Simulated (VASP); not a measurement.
# Hf (P6_3/mmc) in VASP: single point with r2SCAN+rVV10

Aim: the single point of Hf with r2SCAN+rVV10.

Everything below comes from runs of VASP 6.6.1. Logs are shortened: lines on timing, memory, paths and dates and some standing lists are left out, and cuts for length are marked.

### 1 The cell of the first run

The structure is hexagonal, space group P6_3/mmc (No. 194). Conventional cell: a = 3.186 Å, b = 3.186 Å, c = 5.025 Å, α = 90.00°, β = 90.00°, γ = 120.00°. Within 4.1 Å of Hf (site symmetry -6m2) lie 12 Hf at 3.11 to 3.19 Å.

### 2 Single point, r2SCAN+rVV10

Input file POSCAR:

```
Hf
1.0
    3.1855622510      0.0000000000      0.0000000000
   -1.5927811255      2.7587778347      0.0000000000
    0.0000000000      0.0000000000      5.0252352334
Hf
2
Direct
    0.3333333333      0.6666666667      0.2500000000
    0.6666666667      0.3333333333      0.7500000000
```

Input file INCAR.step1:

```
SYSTEM = Hf
  PREC = Accurate
  ENCUT = 550
  ISMEAR = 0
  SIGMA = 0.1
  LREAL = .FALSE.
  LASPH = .TRUE.
  NELM = 120
  NBANDS = 17
  GGA = PE
  ALGO = Normal
  EDIFF = 1E-5
  LWAVE = .TRUE.
  LCHARG = .FALSE.
  GGA_COMPAT = .FALSE.
```

Input file INCAR.step2:

```
SYSTEM = Hf
  PREC = Accurate
  ENCUT = 550
  EDIFF = 1E-6
  ISMEAR = 0
  SIGMA = 0.1
  LREAL = .FALSE.
  LASPH = .TRUE.
  NELM = 120
  ALGO = Normal
  ISIF = 2
  LWAVE = .FALSE.
  LCHARG = .FALSE.
  METAGGA = R2SCAN
  LMIXTAU = .TRUE.
  LUSE_VDW = .TRUE.
  IVDW_NL = 2
  BPARAM = 11.95
  CPARAM = 0.0093
  NBANDS = 17
  ISTART = 1
  GGA_COMPAT = .FALSE.
```

Input file KPOINTS:

```
regular mesh
0
G
  15 15 8
  0 0 0
```

Potentials or basis: VASP PAW PBE potentials, release 64 (Hf_pv).

The run is started by

```sh
> cat potpaw_PBE.64/Hf_pv/POTCAR > POTCAR
> cp INCAR.step1 INCAR
> mpirun -np 1 vasp_std > vasp.out
> cp INCAR.step2 INCAR
> mpirun -np 1 vasp_std > vasp.out
```

OUTCAR:

```text
SYSTEM = Hf
   PREC = Accurate
   ENCUT = 550
   EDIFF = 1E-6
   ISMEAR = 0
   LREAL = .FALSE.
   LASPH = .TRUE.
   NELM = 120
   ISIF = 2
   METAGGA = R2SCAN
   IVDW_NL = 2
   BPARAM = 11.95
   ISTART = 1

 ion  position               nearest neighbor table
   1  0.333  0.667  0.250-   2 3.11   2 3.11   2 3.11   2 3.11   2 3.11   2 3.11
   2  0.667  0.333  0.750-   1 3.11   1 3.11   1 3.11   1 3.11   1 3.11   1 3.11

  LATTYP: Found a hexagonal cell.
 ALAT       =     3.1855622510
 C/A-ratio  =     1.5775033848

  Lattice vectors:

 A1 = (   3.1855622510,   0.0000000000,   0.0000000000)
 A2 = (  -1.5927811255,   2.7587778347,   0.0000000000)
 A3 = (   0.0000000000,   0.0000000000,   5.0252352334)

Analysis of symmetry for initial positions (statically):
=====================================================================
 Subroutine PRICEL returns:
 Original cell was already a primitive cell.

 Routine SETGRP: Setting up the symmetry group for a
 hexagonal supercell.

 Subroutine GETGRP returns: Found 24 space group operations
 (whereof 12 operations were pure point group operations)
 out of a pool of 24 trial point group operations.

The static configuration has the point symmetry D_3d.
 The point group associated with its full space group is D_6h.

Analysis of symmetry for dynamics (positions and initial velocities):
=====================================================================
 Subroutine PRICEL returns:
 Original cell was already a primitive cell.

 Routine SETGRP: Setting up the symmetry group for a
 hexagonal supercell.

 Subroutine GETGRP returns: Found 24 space group operations
 (whereof 12 operations were pure point group operations)
 out of a pool of 24 trial point group operations.

The dynamic configuration has the point symmetry D_3d.
 The point group associated with its full space group is D_6h.

 Subroutine INISYM returns: Found 24 space group operations
 (whereof 12 operations are pure point group operations),
 and found     1 'primitive' translations

----------------------------------------------------------------------------------------

                                     Primitive cell

  volume of cell :      44.1631

  direct lattice vectors                    reciprocal lattice vectors
     3.185562251  0.000000000  0.000000000     0.313916327  0.181239676  0.000000000
    -1.592781125  2.758777835  0.000000000     0.000000000  0.362479351  0.000000000
     0.000000000  0.000000000  5.025235233     0.000000000  0.000000000  0.198995660

  length of vectors
     3.185562251  3.185562251  5.025235233     0.362479351  0.362479351  0.198995660

  position of ions in fractional coordinates (direct lattice)
     0.333333333  0.666666667  0.250000000
     0.666666667  0.333333333  0.750000000

  ion indices of the primitive-cell ions
   primitive index   ion index
                 1           1
                 2           2

----------------------------------------------------------------------------------------

 KPOINTS: regular mesh

Automatic generation of k-mesh.
 Grid dimensions read from file:
 generate k-points for:   15   15    8

 Generating k-lattice:

  Cartesian coordinates                     Fractional coordinates (reciprocal lattice)
     0.020927755  0.012082645  0.000000000     0.066666667  0.000000000  0.000000000
     0.000000000  0.024165290  0.000000000     0.000000000  0.066666667  0.000000000
     0.000000000  0.000000000  0.024874457     0.000000000  0.000000000  0.125000000

  Length of vectors
     0.024165290  0.024165290  0.024874457

  Shift w.r.t. Gamma in fractional coordinates (k-lattice)
     0.000000000  0.000000000  0.000000000

 Subroutine IBZKPT returns following result:
 ===========================================

 Found    135 irreducible k-points:

 Following reciprocal coordinates:
            Coordinates               Weight
  0.000000  0.000000  0.000000      1.000000
  0.066667 -0.000000  0.000000      6.000000
  0.133333  0.000000  0.000000      6.000000
  0.200000  0.000000  0.000000      6.000000
  0.266667  0.000000  0.000000      6.000000
  0.333333  0.000000  0.000000      6.000000
[... 16 lines left out ...]
  0.333333  0.200000  0.000000     12.000000
  0.400000  0.200000  0.000000      6.000000
 [... further k-points ...]
   k-points           NKPTS =    135   k-points in BZ     NKDIM =    135   number of bands    NBANDS=     17
   number of dos      NEDOS =    301   number of ions     NIONS =      2
   total plane-waves  NPLWV =  23040
   dimension x,y,z NGX =    24 NGY =   24 NGZ =   40
   dimension x,y,z NGXF=    48 NGYF=   48 NGZF=   80
   ions per type =               2
   NGX,Y,Z   is equivalent  to a cutoff of  12.52, 12.52, 13.23 a.u.
   NGXF,Y,Z  is equivalent  to a cutoff of  25.05, 25.05, 26.47 a.u.
 SYSTEM =  Hf
   PREC   = accura    normal or accurate (medium, high low for compatibility)
   ISTART =      1    job   : 0-new  1-cont  2-samecut
   ICHARG =      0    charge: 1-file 2-atom 10-const
   ISPIN  =      1    spin polarized calculation?
   LNONCOLLINEAR =      F non collinear calculations
   LSORBIT =      F    spin-orbit coupling
   LASPH  =      T    aspherical Exc in radial PAW
   ENCUT  =  550.0 eV  40.42 Ry    6.36 a.u.   6.09  6.09  9.61*2*pi/ulx,y,z
   NELM   =    120;   NELMIN=  2; NELMDL=  0     # of ELM steps
   EDIFF  = 0.1E-05   stopping-criterion for ELM
   LREAL  =      F    real-space projection
   EDIFFG = 0.1E-04   stopping-criterion for IOM
   NSW    =      0    number of steps for IOM
   IBRION =     -1    ionic relax: 0-MD 1-quasi-New 2-CG
   NFREE  =      0    steps in history (QN), initial steepest desc. (CG)
   ISIF   =      2    stress and relaxation
   ISYM   =      2    0-nonsym 1-usesym 2-fastsym
   POTIM  = 0.5000    time-step for ionic-motion
   TEBEG  =    0.0;   TEEND  =   0.0 temperature during run
   PSTRESS=    0.0 pullay stress
   NELECT =      20.0000    total number of electrons
   NUPDOWN=      -1.0000    fix difference up-down
   EMIN   =  10.00;   EMAX   =-10.00  energy-range for DOS
   EFERMI =   0.00;   METHOD = LEGACY
   ISMEAR =     0;   SIGMA  =   0.10  broadening in eV -4-tet -1-fermi 0-gaus
   EFERMI_NEDOS =   21; number of points for ismear=-14 and -15
   IALGO  =     38    algorithm
   IMIX   =      4    mixing-type and parameters
     AMIX     =   0.40;   BMIX     =  1.00
     AMIX_MAG =   1.60;   BMIX_MAG =  1.00
  volume/ion in A,a.u.               =      22.08       149.01
  Fermi-wavevector in a.u.,A,eV,Ry     =   1.257183  2.375731 21.504124  1.580509
  Thomas-Fermi vector in A             =   2.390854
   LORBIT       =      0    0 simple, 1 ext, 2 COOP (PROOUT), +10 PAW based schemes
   METAGGA = R2SCAN    functional components
   LHFCALC =     F    Hartree Fock is set to
   AEXX    =    0.0000 exact exchange contribution
   IVDW_NL    =     2    kernel type
   BPARAM     =11.9500
   IVDW    =     0    specifies the selected vdW correction
   LEPSILON=     F    determine dielectric tensor
   LRPA    =     F    only Hartree local field effects (RPA)
 non-spin polarized calculation
 Gauss-broadening in eV      SIGMA  =   0.10
  energy-cutoff  :      550.00
  volume of cell :       44.16
 maximum number of plane-waves:      1317
   NGX = 13   NGY = 13   NGZ = 19

 number of electron      20.0000001 magnetization

 Free energy of the ion-electron system (eV)
  ---------------------------------------------------
  ext. energy  EPLUGINS =         0.00000000
  ---------------------------------------------------
  free energy    TOTEN  =       -89.95518449 eV

  energy without entropy =      -89.94913471  energy(sigma->0) =      -89.95215960

 E-fermi :   4.9249     XC(G=0): -12.2380

 val. band max:        4.9032731272   @ k =   0.0667   0.0667   0.0000
 cond. band min:       4.9460602732   @ k =   0.3333   0.3333   0.2500
 fundamental gap:      0.0427871460
 Fermi energy:         4.9249225867

 k-point     1 :       0.0000    0.0000    0.0000
  band No.  band energies     occupation
      1     -27.3085      2.00000
      2     -26.5018      2.00000
      3     -26.5018      2.00000
      4     -26.3672      2.00000
      5     -26.3653      2.00000
      6     -26.3653      2.00000
[... 9 lines left out ...]
     16       7.8499      0.00000
     17      10.6447      0.00000

 k-point     2 :       0.0667   -0.0000    0.0000
  band No.  band energies     occupation
      1     -27.2960      2.00000
      2     -26.5284      2.00000
      3     -26.5108      2.00000
      4     -26.3934      2.00000
      5     -26.3729      2.00000
      6     -26.3687      2.00000
[... 9 lines left out ...]
     16       7.7083      0.00000
     17      10.7601      0.00000

 k-point     3 :       0.1333    0.0000    0.0000
  band No.  band energies     occupation
      1     -27.2593      2.00000
      2     -26.6035      2.00000
      3     -26.5355      2.00000
      4     -26.4714      2.00000
      5     -26.3901      2.00000
      6     -26.3788      2.00000
[... 9 lines left out ...]
     16       7.6376      0.00000
     17      11.0258      0.00000

 k-point     4 :       0.2000    0.0000    0.0000
  band No.  band energies     occupation
      1     -27.2018      2.00000
      2     -26.7145      2.00000
      3     -26.5825      2.00000
      4     -26.5707      2.00000
      5     -26.4189      2.00000
      6     -26.3947      2.00000
[... 9 lines left out ...]
     16       8.2329      0.00000
     17      11.3134      0.00000

 k-point     5 :       0.2667    0.0000    0.0000
  band No.  band energies     occupation
      1     -27.1288      2.00000
      2     -26.8421      2.00000
      3     -26.7049      2.00000
      4     -26.6096      2.00000
      5     -26.4588      2.00000
      6     -26.4141      2.00000
[... 9 lines left out ...]
     16       9.0120      0.00000
     17      11.5500      0.00000

 k-point     6 :       0.3333    0.0000    0.0000
  band No.  band energies     occupation
      1     -27.0479      2.00000
      2     -26.9638      2.00000
      3     -26.8175      2.00000
      4     -26.6457      2.00000
      5     -26.5078      2.00000
      6     -26.4334      2.00000
[... 9 lines left out ...]
     16       9.9019      0.00000
     17      11.7139      0.00000

 k-point     7 :       0.4000   -0.0000    0.0000
  band No.  band energies     occupation
      1     -27.0584      2.00000
      2     -26.9706      2.00000
      3     -26.9029      2.00000
      4     -26.6733      2.00000
      5     -26.5601      2.00000
      6     -26.4489      2.00000
[... 9 lines left out ...]
     16      10.7908      0.00000
     17      11.8110      0.00000

 k-point     8 :       0.4667    0.0000    0.0000
  band No.  band energies     occupation
      1     -27.1099      2.00000
      2     -26.9488      2.00000
      3     -26.9174      2.00000
      4     -26.6882      2.00000
      5     -26.5996      2.00000
      6     -26.4575      2.00000
[... 9 lines left out ...]
     16      11.6546      0.00000
     17      11.8548      0.00000
[... 203 lines left out ...]
      1     -27.0342      2.00000
      2     -26.9436      2.00000
      3     -26.8996      2.00000
      4     -26.7124      2.00000
      5     -26.5794      2.00000
      6     -26.5126      2.00000
[... 9 lines left out ...]
     16      11.5086      0.00000
     17      11.6322      0.00000

 k-point    20 :       0.4000    0.1333    0.0000
  band No.  band energies     occupation
      1     -27.0805      2.00000
      2     -26.9241      2.00000
      3     -26.8888      2.00000
      4     -26.7410      2.00000
      5     -26.6216      2.00000
      6     -26.5245      2.00000
[... 9 lines left out ...]
     16      11.5313      0.00000
     17      12.3059      0.00000

 k-point    21 :       0.2000    0.2000    0.0000
  band No.  band energies     occupation
      1     -27.0267      2.00000
      2     -26.8970      2.00000
      3     -26.8774      2.00000
      4     -26.6480      2.00000
      5     -26.5212      2.00000
      6     -26.5134      2.00000
[... 9 lines left out ...]
     16      10.6595      0.00000
     17      11.3534      0.00000

 k-point    22 :       0.2667    0.2000    0.0000
  band No.  band energies     occupation
      1     -26.9786      2.00000
      2     -26.9498      2.00000
      3     -26.9038      2.00000
      4     -26.7096      2.00000
      5     -26.5745      2.00000
      6     -26.5577      2.00000
[... 9 lines left out ...]
     16      11.3358      0.00000
     17      11.6045      0.00000

 k-point    23 :       0.3333    0.2000    0.0000
  band No.  band energies     occupation
      1     -27.0338      2.00000
      2     -26.9044      2.00000
      3     -26.8797      2.00000
      4     -26.7699      2.00000
      5     -26.6285      2.00000
      6     -26.5861      2.00000
[... 9 lines left out ...]
     16      11.3201      0.00000
     17      12.2240      0.00000

 k-point    24 :       0.4000    0.2000    0.0000
  band No.  band energies     occupation
      1     -27.0530      2.00000
      2     -26.8972      2.00000
      3     -26.8457      2.00000
      4     -26.7992      2.00000
      5     -26.6569      2.00000
      6     -26.5958      2.00000
[... 9 lines left out ...]
     16      11.3137      0.00000
     17      11.7928      0.00000

 [... further k-points ...]

------------------------ aborting loop because EDIFF is reached ----------------------------------------

  FORCE on cell =-STRESS in cart. coord.  units (eV):
  Direction    XX          YY          ZZ          XY          YZ          ZX
  --------------------------------------------------------------------------------------
  -------------------------------------------------------------------------------------
  Total       -0.0038994     -0.0038994     -0.0337298     -0.0000000     -0.0000000      0.0000000
  in kB       -0.1414633     -0.1414633     -1.2236715     -0.0000000     -0.0000000      0.0000000
  external PRESSURE =      -0.5021994 kB  Pullay stress =       0.0000000 kB

 VOLUME and BASIS-vectors are now :
 -----------------------------------------------------------------------------
  energy-cutoff  :      550.00
  volume of cell :       44.16
      direct lattice vectors                 reciprocal lattice vectors
     3.185562251  0.000000000  0.000000000     0.313916327  0.181239676  0.000000000
    -1.592781125  2.758777835  0.000000000     0.000000000  0.362479351  0.000000000
     0.000000000  0.000000000  5.025235233     0.000000000  0.000000000  0.198995660

 POSITION                                       TOTAL-FORCE (eV/Angst)
 -----------------------------------------------------------------------------------
     -0.00000      1.83919      1.25631        -0.000000     -0.000000      0.000000
      1.59278      0.91959      3.76893         0.000000      0.000000      0.000000
 -----------------------------------------------------------------------------------
    total drift:                                0.000000     -0.000000      0.000000

  FREE ENERGIE OF THE ION-ELECTRON SYSTEM (eV)
  ---------------------------------------------------
  free  energy   TOTEN  =       -89.9551844882 eV

  energy  without entropy=      -89.9491347143  energy(sigma->0) =      -89.95215960
```

Run time: 5.2 min. Hardware: 1 thread of Intel Xeon Platinum 8259CL at 2.50GHz (Skylake/Cascade Lake), shared host; peak memory 0.33 GiB.

What came out:

| Property | Result |
| --- | --- |
| Free energy | -89.9552 eV |
| Pressure | -0.1 GPa |
| Band gap on the k mesh | zero (bands 10 and 11 overlap by 1.77 eV) |

Stress tensor (GPa, compression positive):
```
-0.01  0.00  0.00
 0.00 -0.01  0.00
 0.00  0.00 -0.12
```

Caveat: the PAW data sets were made with another functional, which shifts forces and pressure a little; spin-orbit coupling is left out, which moves the levels of the heavy elements.

The gap in the log of VASP goes by the Fermi energy; the results here count the filled bands.